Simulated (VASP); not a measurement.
A run of VASP 6.6.1 is set up as follows.

Contents of INCAR:

```
  PREC = Accurate
  ENCUT = 600
  EDIFF = 1E-7
  ISMEAR = 0
  SIGMA = 0.1
  LREAL = False
  LASPH = True
  NELM = 80
  ALGO = Normal
  ISIF = 3
  LWAVE = False
  LCHARG = False
  GGA = PE
  IBRION = 2
  NSW = 90
  EDIFFG = -0.04
```

Contents of KPOINTS:

```
regular mesh
0
Gamma
  2 2 2
```

POSCAR

```
BaNbI6
1.0
    0.0000000000      6.5000000000      6.5000000000
    6.5000000000      0.0000000000      6.5000000000
    6.5000000000      6.5000000000      0.0000000000
Ba Nb I
1 1 6
Direct
    0.0000000000      0.0000000000      0.0000000000
    0.5000000000      0.5000000000      0.5000000000
    0.7434734600      0.2565265400      0.2565265400
    0.2565265400      0.7434734600      0.2565265400
    0.2565265400      0.2565265400      0.7434734600
    0.2565265400      0.7434734600      0.7434734600
    0.7434734600      0.2565265400      0.7434734600
    0.7434734600      0.7434734600      0.2565265400
```

Potentials or basis: VASP PAW PBE potentials, release 64 (Ba_sv, Nb_sv, I).

Launch:

```console
$ cat potpaw_PBE.64/Ba_sv/POTCAR potpaw_PBE.64/Nb_sv/POTCAR potpaw_PBE.64/I/POTCAR > POTCAR
$ mpirun -np 1 vasp_std > vasp.out
```

Question: Estimate the space group after relaxing (to 0.1 Å).

Answer: Fm-3m (No. 225).

Question: Estimate the relaxed volume.

Answer: 60.15 Å³/atom.

Step by step:
| step | energy change (eV) | largest force (eV/Å) | pressure (GPa) | volume (Å³) |
| --- | --- | --- | --- | --- |
| 1 | 0.0000 | 1.7959 | -2.41 | 549.25 |
| 2 | -1.6722 | 1.3653 | -0.63 | 471.04 |
| 3 | -1.8925 | 0.7777 | 1.32 | 435.58 |
| 4 | -1.8977 | 0.8658 | 1.03 | 439.65 |
| 5 | -2.1782 | 0.2750 | 0.80 | 453.20 |
| 6 | -2.2467 | 0.1836 | 0.78 | 464.64 |
| 7 | -2.2713 | 0.1766 | -0.41 | 490.52 |
| 8 | -2.2854 | 0.0477 | 0.01 | 480.46 |
| 9 | -2.2861 | 0.0290 | 0.00 | 481.24 |

Caveat: the k points lie up to 0.44 Å⁻¹ apart in the final cell, too coarse for converged energies and pressures of a metal; an odd number of electrons without spin polarisation forces a metal; a magnetic or distorted state may lie lower.

The PBE cell relaxation behind this (8 atoms in its input) took 35 min of wall time on one MPI rank of virtual AMD Turin. The host was shared, so the time is rough.
